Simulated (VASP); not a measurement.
A run of VASP 6.6.1:

INCAR

```
SYSTEM = ScAg3
PREC     = Accurate       ! precision mode
ENCUT    = 500            ! plane-wave cutoff, eV
EDIFF    = 1E-6           ! SCF threshold, eV
ISMEAR   = 1              ! smearing method
SIGMA    = 0.05           ! smearing width, eV
LREAL    = .FALSE.        ! projectors in reciprocal space
LASPH    = .TRUE.         ! aspherical terms in the spheres
NELM     = 120            ! most SCF steps
ALGO     = Normal         ! electronic algorithm
ISIF     = 2              ! what is computed and relaxed
LWAVE    = .FALSE.        ! write WAVECAR
LCHARG   = .FALSE.        ! write CHGCAR
NBANDS   = 30             ! bands
GGA_COMPAT= .FALSE.
```

Contents of KPOINTS:

```
Automatic mesh
0
G
  6 6 6
  0 0 0
```

Contents of POSCAR:

```
ScAg3
1.0
    0.0000000000      3.2410456839      3.2410456839
    3.2410456839      0.0000000000      3.2410456839
    3.2410456839      3.2410456839      0.0000000000
Sc Ag
1 3
Direct
    0.0000000000      0.0000000000      0.0000000000
    0.5000000000      0.5000000000      0.5000000000
    0.2500000000      0.2500000000      0.2500000000
    0.7500000000      0.7500000000      0.7500000000
```

Potentials or basis: VASP PAW LDA potentials, release 64 (Sc_sv, Ag).

Run with:

```bash
$ cat potpaw_LDA.64/Sc_sv/POTCAR potpaw_LDA.64/Ag/POTCAR > POTCAR
$ mpirun -np 1 vasp_std > vasp.out
```

Hardware: 1 thread of Intel Xeon 8481C, on a shared host.

Q: Estimate the wall time of this run.

A: It took 29 s on 1 thread of Intel Xeon 8481C, on a shared host, peak memory 0.18 GiB. Counts: scf iterations 12, k points 16.
